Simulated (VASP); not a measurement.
# Co5H in VASP: a series of runs

Runs on Co5H. Level: PBEsol. Tasks: single point.

Everything below comes from runs of VASP 6.6.1. Logs are shortened: lines on timing, memory, paths and dates and some standing lists are left out, and cuts for length are marked.

### 1 The cell of the first run

The cell holds a slab with vacuum, 6 atoms: a = 2.456 Å, b = 2.456 Å, c = 26.939 Å, α = 90.00°, β = 90.00°, γ = 120.00°.

### 2 Single point, PBEsol, collinear spin, ferromagnetic start

INCAR reads:

```
ALGO = Normal ; AMIX = 0.1
AMIX_MAG = 0.4 ; BMIX = 1E-4
BMIX_MAG = 1E-4 ; DIPOL = 0.5 0.5 0.505
EDIFF = 1E-6 ; ENCUT = 450
GGA = PS ; GGA_COMPAT = False
IDIPOL = 3 ; ISIF = 2
ISMEAR = 0 ; ISPIN = 2
KPAR = 4 ; LASPH = True
LCHARG = True ; LDIPOL = True
LMAXMIX = 4 ; LORBIT = 11
LREAL = False ; LVACPOTAV = True
LVHAR = True ; LWAVE = False
MAGMOM = 1.94 1.87 1.83 1.86 1.92 1 ; NBANDS = 36
NELM = 300 ; NELMDL = -8
PREC = Accurate ; SIGMA = 0.1
```

KPOINTS reads:

```
k-points
0
Gamma
  12 12 1
```

POSCAR reads:

```
Co5H
1.0
    2.4564239303      0.0000000000      0.0000000000
   -1.2282119652      2.1273255261      0.0000000000
    0.0000000000      0.0000000000     26.9388241190
Co H
5 1
Direct
    0.6666666667      0.3333333333      0.3155297337
    0.3333333333      0.6666666667      0.3892042942
    0.6666666667      0.3333333333      0.4631036639
    0.3333333333      0.6666666667      0.5374086796
    0.6666666667      0.3333333333      0.6089481499
    1.0000000000      1.0000000000      0.7172038141
```

Potentials or basis: VASP PAW PBE potentials, release 64 (Co, H).

The run is started by

```bash
> cat potpaw_PBE.64/Co/POTCAR potpaw_PBE.64/H/POTCAR > POTCAR
> mpirun -np 4 vasp_std > vasp.out
```

OUTCAR:

```text
AMIX = 0.1
   AMIX_MAG = 0.4
   EDIFF = 1E-6
   ENCUT = 450
   GGA = PS
   ISIF = 2
   ISMEAR = 0
   ISPIN = 2
   LASPH = True
   LORBIT = 11
   LREAL = False
   NELM = 300
   NELMDL = -8
   PREC = Accurate

 ion  position               nearest neighbor table
   1  0.667  0.333  0.316-   2 2.44   2 2.44   2 2.44
   2  0.333  0.667  0.389-   1 2.44   1 2.44   1 2.44   3 2.44   3 2.44   3 2.44
   3  0.667  0.333  0.463-   2 2.44   2 2.44   2 2.44   4 2.45   4 2.45   4 2.45
   4  0.333  0.667  0.537-   5 2.39   5 2.39   5 2.39   3 2.45   3 2.45   3 2.45
   5  0.667  0.333  0.609-   4 2.39   4 2.39   4 2.39
   6  0.000  0.000  0.717-

  LATTYP: Found a hexagonal cell.
 ALAT       =     2.4564239303
 C/A-ratio  =    10.9666836358

  Lattice vectors:

 A1 = (   2.4564239303,   0.0000000000,   0.0000000000)
 A2 = (  -1.2282119652,   2.1273255261,   0.0000000000)
 A3 = (   0.0000000000,   0.0000000000,  26.9388241190)

Analysis of symmetry for initial positions (statically):
=====================================================================
 Subroutine PRICEL returns:
 Original cell was already a primitive cell.

 Routine SETGRP: Setting up the symmetry group for a
 hexagonal supercell.

 Subroutine GETGRP returns: Found  6 space group operations
 (whereof  6 operations were pure point group operations)
 out of a pool of 24 trial point group operations.

The static configuration has the point symmetry C_3v.

Analysis of symmetry for dynamics (positions and initial velocities):
=====================================================================
 Subroutine PRICEL returns:
 Original cell was already a primitive cell.

 Routine SETGRP: Setting up the symmetry group for a
 hexagonal supercell.

 Subroutine GETGRP returns: Found  6 space group operations
 (whereof  6 operations were pure point group operations)
 out of a pool of 24 trial point group operations.

The dynamic configuration has the point symmetry C_3v.

Analysis of structural, dynamic, and magnetic symmetry:
=====================================================================
 Subroutine PRICEL returns:
 Original cell was already a primitive cell.

 Routine SETGRP: Setting up the symmetry group for a
 hexagonal supercell.

 Subroutine GETGRP returns: Found  6 space group operations
 (whereof  6 operations were pure point group operations)
 out of a pool of 24 trial point group operations.

The overall configuration has the point symmetry C_3v.

 Subroutine INISYM returns: Found  6 space group operations
 (whereof  6 operations are pure point group operations),
 and found     1 'primitive' translations

----------------------------------------------------------------------------------------

                                     Primitive cell

  volume of cell :     140.7719

  direct lattice vectors                    reciprocal lattice vectors
     2.456423930  0.000000000  0.000000000     0.407095855  0.235036901  0.000000000
    -1.228211965  2.127325526  0.000000000     0.000000000  0.470073803  0.000000000
     0.000000000  0.000000000 26.938824119     0.000000000  0.000000000  0.037121145

  length of vectors
     2.456423930  2.456423930 26.938824119     0.470073803  0.470073803  0.037121145

  position of ions in fractional coordinates (direct lattice)
     0.666666667  0.333333333  0.315529734
     0.333333333  0.666666667  0.389204294
     0.666666667  0.333333333  0.463103664
     0.333333333  0.666666667  0.537408680
     0.666666667  0.333333333  0.608948150
     0.000000000  0.000000000  0.717203814

  ion indices of the primitive-cell ions
   primitive index   ion index
                 1           1
                 2           2
                 3           3
                 4           4
                 5           5
                 6           6

----------------------------------------------------------------------------------------

 KPOINTS: k-points

Automatic generation of k-mesh.
 Grid dimensions read from file:
 generate k-points for:   12   12    1

 Generating k-lattice:

  Cartesian coordinates                     Fractional coordinates (reciprocal lattice)
     0.033924655  0.019586408  0.000000000     0.083333333  0.000000000  0.000000000
     0.000000000  0.039172817  0.000000000     0.000000000  0.083333333  0.000000000
     0.000000000  0.000000000  0.037121145     0.000000000  0.000000000  1.000000000

  Length of vectors
     0.039172817  0.039172817  0.037121145

  Shift w.r.t. Gamma in fractional coordinates (k-lattice)
     0.000000000  0.000000000  0.000000000

 Subroutine IBZKPT returns following result:
 ===========================================

 Found     19 irreducible k-points:

 Following reciprocal coordinates:
            Coordinates               Weight
  0.000000  0.000000  0.000000      1.000000
  0.083333  0.000000  0.000000      6.000000
  0.166667  0.000000  0.000000      6.000000
  0.250000  0.000000  0.000000      6.000000
  0.333333  0.000000  0.000000      6.000000
  0.416667  0.000000  0.000000      6.000000
[... 11 lines left out ...]
  0.333333  0.250000  0.000000     12.000000
  0.333333  0.333333  0.000000      2.000000
   k-points           NKPTS =     19   k-points in BZ     NKDIM =     19   number of bands    NBANDS=     36
   number of dos      NEDOS =    301   number of ions     NIONS =      6
   total plane-waves  NPLWV =  62208
   dimension x,y,z NGX =    18 NGY =   18 NGZ =  192
   dimension x,y,z NGXF=    36 NGYF=   36 NGZF=  384
   ions per type =               5   1
   NGX,Y,Z   is equivalent  to a cutoff of  12.18, 12.18, 11.85 a.u.
   NGXF,Y,Z  is equivalent  to a cutoff of  24.36, 24.36, 23.70 a.u.
 SYSTEM =  unknown system
   PREC   = accura    normal or accurate (medium, high low for compatibility)
   ISTART =      0    job   : 0-new  1-cont  2-samecut
   ICHARG =      2    charge: 1-file 2-atom 10-const
   ISPIN  =      2    spin polarized calculation?
   LNONCOLLINEAR =      F non collinear calculations
   LSORBIT =      F    spin-orbit coupling
   LASPH  =      T    aspherical Exc in radial PAW
   ENCUT  =  450.0 eV  33.07 Ry    5.75 a.u.   4.25  4.25 46.60*2*pi/ulx,y,z
   NELM   =    300;   NELMIN=  2; NELMDL= -8     # of ELM steps
   EDIFF  = 0.1E-05   stopping-criterion for ELM
   LREAL  =      F    real-space projection
   EDIFFG = 0.1E-04   stopping-criterion for IOM
   NSW    =      0    number of steps for IOM
   IBRION =     -1    ionic relax: 0-MD 1-quasi-New 2-CG
   NFREE  =      0    steps in history (QN), initial steepest desc. (CG)
   ISIF   =      2    stress and relaxation
   ISYM   =      2    0-nonsym 1-usesym 2-fastsym
   POTIM  = 0.5000    time-step for ionic-motion
   TEBEG  =    0.0;   TEEND  =   0.0 temperature during run
   PSTRESS=    0.0 pullay stress
   NELECT =      46.0000    total number of electrons
   NUPDOWN=      -1.0000    fix difference up-down
   EMIN   =  10.00;   EMAX   =-10.00  energy-range for DOS
   EFERMI =   0.00;   METHOD = LEGACY
   ISMEAR =     0;   SIGMA  =   0.10  broadening in eV -4-tet -1-fermi 0-gaus
   EFERMI_NEDOS =   21; number of points for ismear=-14 and -15
   IALGO  =     38    algorithm
   IMIX   =      4    mixing-type and parameters
     AMIX     =   0.10;   BMIX     =  0.00
     AMIX_MAG =   0.40;   BMIX_MAG =  0.00
  volume/ion in A,a.u.               =      23.46       158.33
  Fermi-wavevector in a.u.,A,eV,Ry     =   1.127601  2.130857 17.299592  1.271484
  Thomas-Fermi vector in A             =   2.264288
   LORBIT       =     11    0 simple, 1 ext, 2 COOP (PROOUT), +10 PAW based schemes
   GGA     = PS    functional components
   LHFCALC =     F    Hartree Fock is set to
   AEXX    =    0.0000 exact exchange contribution
   IVDW    =     0    specifies the selected vdW correction
   LEPSILON=     F    determine dielectric tensor
   LRPA    =     F    only Hartree local field effects (RPA)
 spin polarized calculation
 Gauss-broadening in eV      SIGMA  =   0.10
  energy-cutoff  :      450.00
  volume of cell :      140.77
 maximum number of plane-waves:      3111
 NGX is ok and might be reduce to    18

 number of electron      46.0000000 magnetization      10.4200000

 dipolmoment           0.000000      0.000000     -0.127438 electrons x Angstroem

 number of electron      45.9999967 magnetization       5.4369419

 dipolmoment           0.000000      0.000000      0.024019 electrons x Angstroem

 Free energy of the ion-electron system (eV)
  ---------------------------------------------------
  ext. energy  EPLUGINS =         0.00000000
  ---------------------------------------------------
  free energy    TOTEN  =       -37.86635735 eV

  energy without entropy =      -37.82072034  energy(sigma->0) =      -37.84353885

 E-fermi :   0.6790     XC(G=0):  -6.3817

 val. band max:        0.6756659595   @ k =   0.4167   0.0000   0.0000
 cond. band min:       0.6843124255   @ k =   0.0833   0.0000   0.0000
 fundamental gap:      0.0086464660
 Fermi energy:         0.6790196677

 spin component 1

 k-point     1 :       0.0000    0.0000    0.0000
  band No.  band energies     occupation
      1      -8.2719      1.00000
      2      -7.3243      1.00000
      3      -5.9442      1.00000
      4      -4.8953      1.00000
      5      -4.6392      1.00000
      6      -3.1717      1.00000
[... 27 lines left out ...]
     34       6.2333      0.00000
     35       6.8447      0.00000

 k-point     2 :       0.0833    0.0000    0.0000
  band No.  band energies     occupation
      1      -8.0237      1.00000
      2      -7.0873      1.00000
      3      -5.7235      1.00000
      4      -4.6950      1.00000
      5      -4.4650      1.00000
      6      -2.9951      1.00000
[... 27 lines left out ...]
     34       6.4551      0.00000
     35       7.0716      0.00000
[... 606 lines left out ...]
     34       9.0585      0.00000
     35       9.7848      0.00000

 k-point    19 :       0.3333    0.3333    0.0000
  band No.  band energies     occupation
      1      -3.7019      1.00000
      2      -3.3691      1.00000
      3      -3.3674      1.00000
      4      -3.3548      1.00000
      5      -3.1945      1.00000
      6      -3.1369      1.00000
[... 27 lines left out ...]
     34       8.2561      0.00000
     35       9.9680      0.00000
 Fermi energy:         0.6790196677

 spin component 2

 k-point     1 :       0.0000    0.0000    0.0000
  band No.  band energies     occupation
      1      -8.1922      1.00000
      2      -7.2503      1.00000
      3      -5.8310      1.00000
      4      -4.5788      1.00000
      5      -3.9437      1.00000
      6      -3.3975      1.00000
[... 27 lines left out ...]
     34       6.2214      0.00000
     35       6.8790      0.00000

 k-point     2 :       0.0833    0.0000    0.0000
  band No.  band energies     occupation
      1      -7.9433      1.00000
      2      -7.0113      1.00000
      3      -5.6045      1.00000
      4      -4.3653      1.00000
      5      -3.7543      1.00000
      6      -3.2160      1.00000
[... 27 lines left out ...]
     34       6.4453      0.00000
     35       7.1082      0.00000
[... 606 lines left out ...]
     34       9.5000      0.00000
     35      10.1088      0.00000

 k-point    19 :       0.3333    0.3333    0.0000
  band No.  band energies     occupation
      1      -2.8654      1.00000
      2      -2.6602      1.00000
      3      -2.3954      1.00000
      4      -2.3226      1.00000
      5      -2.1957      1.00000
      6      -2.1837      1.00000
[... 27 lines left out ...]
     34       8.7090      0.00000
     35       9.9291      0.00000
 [bands above 35 left out]

------------------------ aborting loop because EDIFF is reached ----------------------------------------

  FORCE on cell =-STRESS in cart. coord.  units (eV):
  Direction    XX          YY          ZZ          XY          YZ          ZX
  --------------------------------------------------------------------------------------
  -------------------------------------------------------------------------------------
  Total       -4.0480786     -4.0480786     -2.4723363      0.0000000      0.0000000      0.0000000
  in kB      -46.0726942    -46.0726942    -28.1385835      0.0000000      0.0000000      0.0000000
  external PRESSURE =     -40.0946573 kB  Pullay stress =       0.0000000 kB

 VOLUME and BASIS-vectors are now :
 -----------------------------------------------------------------------------
  energy-cutoff  :      450.00
  volume of cell :      140.77
      direct lattice vectors                 reciprocal lattice vectors
     2.456423930  0.000000000  0.000000000     0.407095855  0.235036901  0.000000000
    -1.228211965  2.127325526  0.000000000     0.000000000  0.470073803  0.000000000
     0.000000000  0.000000000 26.938824119     0.000000000  0.000000000  0.037121145

 POSITION                                       TOTAL-FORCE (eV/Angst)
 -----------------------------------------------------------------------------------
      1.22821      0.70911      8.50000         0.000000     -0.000000      0.397606
     -0.00000      1.41822     10.48471         0.000000     -0.000000     -0.453254
      1.22821      0.70911     12.47547        -0.000000     -0.000000      0.414090
     -0.00000      1.41822     14.47716        -0.000000     -0.000000     -0.447596
      1.22821      0.70911     16.40435         0.000000      0.000000      0.490607
      0.00000      0.00000     19.32063         0.000000     -0.000000     -0.401453
 -----------------------------------------------------------------------------------
    total drift:                                0.000000     -0.000000     -0.000111

  FREE ENERGIE OF THE ION-ELECTRON SYSTEM (eV)
  ---------------------------------------------------
  free  energy   TOTEN  =       -37.8663573511 eV

  energy  without entropy=      -37.8207203421  energy(sigma->0) =      -37.84353885

 vacuum level on the upper side and lower side of the slab         6.672         5.841

 total charge

# of ion       s       p       d       tot
------------------------------------------
    1        0.496   0.432   7.244   8.172
    2        0.504   0.563   7.288   8.355
    3        0.506   0.560   7.283   8.350
    4        0.508   0.572   7.293   8.374
    5        0.490   0.432   7.284   8.206
    6        0.315   0.001   0.000   0.317
--------------------------------------------------
tot          2.820   2.561  36.391  41.772

 magnetization (x)

# of ion       s       p       d       tot
------------------------------------------
    1       -0.011  -0.036   1.755   1.708
    2       -0.015  -0.049   1.687   1.623
    3       -0.010  -0.043   1.658   1.604
    4       -0.005  -0.014   1.357   1.338
    5       -0.002   0.004  -0.754  -0.752
    6       -0.033  -0.000   0.000  -0.034
--------------------------------------------------
tot         -0.076  -0.138   5.703   5.488
```

Run time: 4.1 min. Hardware: 4 MPI ranks of Intel Xeon 6975P-C (Granite Rapids), shared host; peak memory 0.35 GiB.

Results:

```yaml
Free_energy: -37.8664 eV
Largest_force: 0.491 eV/Å
Net_moment: 5.44 μB per cell
Site_moments: Co +1.71, +1.62, +1.60, +1.34, -0.75; H -0.03 μB
Valence_electrons_inside_the_program's_atomic_spheres: Co 8.17, 8.36, 8.35, 8.37, 8.21; H 0.32
```

Forces on the atoms (eV/Å):
```
Co   0.000  0.000  0.398
Co   0.000  0.000 -0.453
Co   0.000  0.000  0.414
Co   0.000  0.000 -0.448
Co   0.000  0.000  0.491
H    0.000  0.000 -0.401
```

Caveat: the PAW data sets were made with another functional, which shifts forces and pressure a little.

### 3 Single point, PBEsol, collinear spin, ferromagnetic start

INCAR reads:

```
  ALGO = Normal
  AMIX = 0.1
  AMIX_MAG = 0.4
  BMIX = 1E-4
  BMIX_MAG = 1E-4
  DIPOL = 0.5 0.5 0.511
  EDIFF = 1E-6
  ENCUT = 450
  GGA = PS
  GGA_COMPAT = F
  IDIPOL = 3
  ISIF = 2
  ISMEAR = 0
  ISPIN = 2
  KPAR = 4
  LASPH = T
  LCHARG = T
  LDIPOL = T
  LMAXMIX = 4
  LORBIT = 11
  LREAL = F
  LVACPOTAV = T
  LVHAR = T
  LWAVE = F
  MAGMOM = 1.94 1.87 1.83 1.86 1.92 1
  NBANDS = 36
  NELM = 300
  NELMDL = -8
  PREC = Accurate
  SIGMA = 0.1
```

KPOINTS is that of step 2.

POSCAR: that of step 2 with these lines changed.

```diff
@@ -13,2 +13,2 @@
     0.6666666667      0.3333333333      0.6089481499
-    1.0000000000      1.0000000000      0.7172038141
+    1.0000000000      1.0000000000      0.7543249592
```

Potentials or basis: VASP PAW PBE potentials, release 64 (Co, H).

The run is started by

```bash
> cat potpaw_PBE.64/Co/POTCAR potpaw_PBE.64/H/POTCAR > POTCAR
> mpirun -np 4 vasp_std > vasp.out
```

Run time: 5.1 min. Hardware: 4 MPI ranks of Intel Xeon Platinum 8259CL at 2.50GHz (Skylake/Cascade Lake), shared host; peak memory 0.35 GiB.

It converged, with:

```
Free energy                                           : -38.0817 eV
Largest force                                         : 0.358 eV/Å
Net moment                                            : 8.43 μB per cell
Site moments                                          : Co +1.72, +1.64, +1.60, +1.63, +1.71; H +0.06 μB
Valence electrons inside the program's atomic spheres : Co 8.17, 8.35, 8.38, 8.21 (each value once); H 0.32
```

Forces on the atoms (eV/Å):
```
Co   0.000  0.000  0.358
Co   0.000  0.000 -0.325
Co   0.000  0.000  0.006
Co   0.000  0.000 -0.008
Co   0.000  0.000  0.021
H    0.000  0.000 -0.053
```

Levels at points of the mesh, in eV from the Fermi level:
Spin up:
| k point | band 25 | band 26 | band 27 | band 28 | band 29 | band 30 | band 31 | band 32 |
| --- | --- | --- | --- | --- | --- | --- | --- | --- |
| (0.00, 0.00, 0.00) | -1.07 | -1.07 | -0.87 | -0.87 | -0.78 | -0.78 | -0.56 | 0.17 |
| (0.50, 0.00, 0.00) | -0.40 | 0.80 | 1.06 | 1.20 | 1.79 | 2.78 | 3.34 | 6.96 |
Spin down:
| k point | band 15 | band 16 | band 17 | band 18 | band 19 | band 20 | band 21 | band 22 |
| --- | --- | --- | --- | --- | --- | --- | --- | --- |
| (0.00, 0.00, 0.00) | -0.95 | -0.95 | -0.80 | -0.80 | -0.68 | -0.68 | -0.15 | 0.00 |
| (0.50, 0.00, 0.00) | -0.42 | 0.05 | 0.63 | 0.70 | 0.75 | 1.21 | 1.26 | 1.31 |

Caveat: the PAW data sets were made with another functional, which shifts forces and pressure a little.
